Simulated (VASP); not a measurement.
# BAs (F-43m) in VASP: a series of runs, part 2 of 2

VASP 6.6.1. The steps go on from the part before.

**3. Single point, PBE (12.65 Å³/atom)**

This run uses another cell than the first one, of 12.65 Å³/atom.

Input file INCAR:

```
PREC     = Accurate       # precision mode
ENCUT    = 500            # plane-wave cutoff, eV
EDIFF    = 1E-6           # SCF threshold, eV
ISMEAR   = 0              # smearing method
SIGMA    = 0.02           # smearing width, eV
LREAL    = F              # projectors in reciprocal space
LASPH    = T              # aspherical terms in the spheres
NELM     = 120            # most SCF steps
ALGO     = Normal         # electronic algorithm
ISIF     = 2              # what is computed and relaxed
LWAVE    = F              # write WAVECAR
LCHARG   = F              # write CHGCAR
GGA      = PE             # functional
NBANDS   = 11             # bands
GGA_COMPAT= F
```

Input file KPOINTS:

```
Automatic mesh
0
Gamma
  10 10 10
```

Input file POSCAR:

```
BAs
1.0
    0.0000000000      2.3301341877      2.3301341877
    2.3301341877      0.0000000000      2.3301341877
    2.3301341877      2.3301341877      0.0000000000
B As
1 1
Direct
    0.0000000000      0.0000000000      0.0000000000
    0.2500000000      0.2500000000      0.2500000000
```

Potentials or basis: VASP PAW PBE potentials, release 64 (B, As).

On the command line:

```console
> cat potpaw_PBE.64/B/POTCAR potpaw_PBE.64/As/POTCAR > POTCAR
> mpirun -np 1 vasp_std > vasp.out
```

It took 7.6 s on 1 thread of Intel Xeon 8481C, shared host; peak memory 0.14 GiB.

It converged, with:

```
Free energy            : -11.2920 eV
Pressure               : 16.0 GPa
Band gap on the k mesh : 1.10 eV (least direct gap 3.37 eV)
```

Levels at points of the mesh, in eV from the valence-band top:
| k point | band 2 | band 3 | band 4 | band 5 | band 6 | band 7 |
| --- | --- | --- | --- | --- | --- | --- |
| (0.00, 0.00, 0.00) | 0.00 | 0.00 | 0.00 | 3.37 | 3.37 | 3.37 |
| (0.50, 0.00, 0.00) | -9.35 | -1.95 | -1.95 | 3.14 | 4.86 | 4.86 |
| (0.50, 0.50, 0.00) | -8.96 | -4.40 | -4.40 | 1.32 | 1.37 | 12.09 |

Caveat: the cell stands under pressure.

**4. Single point, PBE (13.49 Å³/atom)**

This run uses another cell than the first one, of 13.49 Å³/atom.

Input file INCAR:

```
SYSTEM = BAs
PREC = Accurate
ENCUT = 500
EDIFF = 1E-6
ISMEAR = 0
SIGMA = 0.02
LREAL = .False.
LASPH = .True.
NELM = 120
ALGO = Normal
ISIF = 2
LWAVE = .False.
LCHARG = .True.
GGA = PE
LELF = .True.
LVHAR = .True.
NBANDS = 11
GGA_COMPAT = .False.
```

Input file KPOINTS:

```
regular mesh
0
Gamma
  10 10 10
  0 0 0
```

Input file POSCAR:

```
BAs
1.0
    0.0000000000      2.3802598947      2.3802598947
    2.3802598947      0.0000000000      2.3802598947
    2.3802598947      2.3802598947      0.0000000000
B As
1 1
Direct
    0.0000000000      0.0000000000      0.0000000000
    0.2500000000      0.2500000000      0.2500000000
```

Potentials or basis: VASP PAW PBE potentials, release 64 (B, As).

On the command line:

```console
> cat potpaw_PBE.64/B/POTCAR potpaw_PBE.64/As/POTCAR > POTCAR
> mpirun -np 1 vasp_std > vasp.out
```

OUTCAR:

```text
SYSTEM = BAs
   PREC = Accurate
   ENCUT = 500
   EDIFF = 1E-6
   ISMEAR = 0
   LREAL = .False.
   LASPH = .True.
   NELM = 120
   ISIF = 2
   GGA = PE

 ion  position               nearest neighbor table
   1  0.000  0.000  0.000-   2 2.06   2 2.06   2 2.06   2 2.06
   2  0.250  0.250  0.250-   1 2.06   1 2.06   1 2.06   1 2.06

  LATTYP: Found a face centered cubic cell.
 ALAT       =     4.7605197894

  Lattice vectors:

 A1 = (   0.0000000000,   2.3802598947,   2.3802598947)
[... 522 lines left out ...]

------------------------ aborting loop because EDIFF is reached ----------------------------------------

  FORCE on cell =-STRESS in cart. coord.  units (eV):
  Direction    XX          YY          ZZ          XY          YZ          ZX
  --------------------------------------------------------------------------------------
  -------------------------------------------------------------------------------------
  Total        0.8373953      0.8373953      0.8373953     -0.0000000     -0.0000000     -0.0000000
  in kB       49.7436894     49.7436894     49.7436894     -0.0000000     -0.0000000     -0.0000000
  external PRESSURE =      49.7436894 kB  Pullay stress =       0.0000000 kB

 VOLUME and BASIS-vectors are now :
 -----------------------------------------------------------------------------
  energy-cutoff  :      500.00
  volume of cell :       26.97
      direct lattice vectors                 reciprocal lattice vectors
     0.000000000  2.380259895  2.380259895    -0.210061095  0.210061095  0.210061095
     2.380259895  0.000000000  2.380259895     0.210061095 -0.210061095  0.210061095
     2.380259895  2.380259895  0.000000000     0.210061095  0.210061095 -0.210061095

 POSITION                                       TOTAL-FORCE (eV/Angst)
 -----------------------------------------------------------------------------------
      0.00000      0.00000      0.00000        -0.000000     -0.000000      0.000000
      1.19013      1.19013      1.19013         0.000000      0.000000     -0.000000
 -----------------------------------------------------------------------------------
    total drift:                               -0.000000     -0.000000     -0.000000

  FREE ENERGIE OF THE ION-ELECTRON SYSTEM (eV)
  ---------------------------------------------------
  free  energy   TOTEN  =       -11.3987155256 eV

  energy  without entropy=      -11.3987155256  energy(sigma->0) =      -11.39871553
```

It took 16 s on 1 thread of Intel Xeon 8481C, shared host; peak memory 0.16 GiB.

Results:

```yaml
Free_energy: -11.3987 eV
Pressure: 5.0 GPa
Band_gap_on_the_k_mesh: 1.16 eV (least direct gap 3.29 eV)
```

Levels at points of the mesh, in eV from the valence-band top:
```tsv
k point	band 1	band 2	band 3	band 4	band 5	band 6	band 7	band 8
(0.00, 0.00, 0.00)	-15.50	0.00	0.00	0.00	3.29	3.29	3.29	4.82
(0.50, 0.00, 0.00)	-12.59	-8.87	-1.84	-1.84	2.75	4.79	4.79	8.88
(0.50, 0.50, 0.00)	-11.25	-8.59	-4.12	-4.12	1.41	1.43	11.47	11.47
```

Caveat: the cell stands under pressure.

**5. Single point, PBE (14.74 Å³/atom)**

This run uses another cell than the first one, of 14.74 Å³/atom.

Input file INCAR:

```
SYSTEM = BAs
  ALGO = Normal
  EDIFF = 1E-6
  ENCUT = 500
  GGA = PE
  GGA_COMPAT = .False.
  ISIF = 2
  ISMEAR = 0
  LASPH = .True.
  LCHARG = .False.
  LREAL = .False.
  LWAVE = .False.
  NBANDS = 11
  NELM = 120
  PREC = Accurate
  SIGMA = 0.02
```

Input file KPOINTS:

```
k-points
0
Gamma
  10 10 10
  0 0 0
```

Input file POSCAR:

```
BAs
1.0
    0.0000000000      2.4517099496      2.4517099496
    2.4517099496      0.0000000000      2.4517099496
    2.4517099496      2.4517099496      0.0000000000
B As
1 1
Direct
    0.0000000000      0.0000000000      0.0000000000
    0.2500000000      0.2500000000      0.2500000000
```

On the command line:

```console
> cat potpaw_PBE.64/B/POTCAR potpaw_PBE.64/As/POTCAR > POTCAR
> mpirun -np 1 vasp_std > vasp.out
```

It took 14 s on 1 thread of Intel Xeon 8481C, shared host; peak memory 0.16 GiB.

The run converged. Its results:

* Free energy: -11.3819 eV
* Pressure: -6.3 GPa
* Band gap on the k mesh: 1.25 eV (least direct gap 3.18 eV)

Levels at points of the mesh, in eV from the valence-band top:
| k point | band 2 | band 3 | band 4 | band 5 | band 6 | band 7 |
| --- | --- | --- | --- | --- | --- | --- |
| (0.00, 0.00, 0.00) | 0.00 | 0.00 | 0.00 | 3.18 | 3.18 | 3.18 |
| (0.50, 0.00, 0.00) | -8.24 | -1.69 | -1.69 | 2.25 | 4.69 | 4.69 |
| (0.50, 0.50, 0.00) | -8.11 | -3.76 | -3.76 | 1.51 | 1.52 | 10.63 |

Caveat: the cell stands under tension. A k mesh can miss the band edges.

**6. Summary**

```tsv
cell	gap on the mesh (eV)	pressure (GPa)
a = 3.500 Å, angles 60.0°, 2 atoms	1.28	-9.1
a = 3.295 Å, angles 60.0°, 2 atoms	1.10	16.0
a = 3.366 Å, angles 60.0°, 2 atoms	1.16	5.0
a = 3.467 Å, angles 60.0°, 2 atoms	1.25	-6.3
```

Alike in all rows: task single point; level PBE; potentials or basis VASP PAW PBE potentials, release 64 (B, As); no spin polarisation; k mesh 10 × 10 × 10; cutoff (eV) 500; smearing gaussian 0.02 eV.

Caveats: the cell stands under tension (at least some runs); the cell stands under pressure (at least some runs).

Absolute energies hang on the potentials; compare differences alone.
